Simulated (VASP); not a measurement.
Here is a VASP 6.6.1 calculation.

The input INCAR:

```
SYSTEM = GaN
ALGO     = Normal         ! electronic algorithm
EDIFF    = 1E-6           ! SCF threshold, eV
ENCUT    = 520            ! plane-wave cutoff, eV
GGA      = PE             ! functional
ISIF     = 2              ! what is computed and relaxed
ISMEAR   = 0              ! smearing method
LASPH    = .True.         ! aspherical terms in the spheres
LCHARG   = .False.        ! write CHGCAR
LREAL    = .False.        ! projectors in reciprocal space
LWAVE    = .False.        ! write WAVECAR
NBANDS   = 46             ! bands
NELM     = 80             ! most SCF steps
PREC     = Accurate       ! precision mode
SIGMA    = 0.05           ! smearing width, eV
```

File KPOINTS:

```
k-points
0
Gamma
  6 6 6
  0 0 0
```

The input POSCAR:

```
GaN
1.0
    4.5070012150      0.0000000000      0.0000000000
    0.0000000000     -4.5070012150      0.0000000000
    0.0000000000      0.0000000000     -4.5070012150
Ga N
4 4
Direct
    0.0000000000      0.5000000000      0.4334368939
    0.5000000000      0.0000000000      0.5000000000
    0.5000000000      0.5000000000      0.0000000000
    0.0000000000      0.0000000000      0.0000000000
    0.7500000000      0.7500000000      0.7500000000
    0.2500000000      0.2500000000      0.7500000000
    0.2500000000      0.7500000000      0.2500000000
    0.7500000000      0.2500000000      0.2500000000
```

Potentials or basis: VASP PAW PBE potentials, release 64 (Ga_d, N).

Launch:

```sh
$ cat potpaw_PBE.64/Ga_d/POTCAR potpaw_PBE.64/N/POTCAR > POTCAR
$ mpirun -np 1 vasp_std > vasp.out
```

(1) Predict the largest force.

(2) Predict the pressure.

(3) Estimate the band gap on the k mesh.

Results:

(1) 4.963 eV/Å.

(2) 7.7 GPa.

(3) 1.39 eV.

Caveat: the cell differs from its parent crystal (atom 1 (Ga) moved +0.300 Å along Cartesian [0 0 1]); the cell stands under pressure; forces of over 1 eV/Å act on the atoms, so gaps and moduli don't describe the material at rest.

Timing: the PBE single point behind this (8 atoms in its input) needed 3.8 min (wall time) on one MPI rank of Intel Xeon Platinum 8259CL (Skylake/Cascade Lake). The host was shared with other jobs.
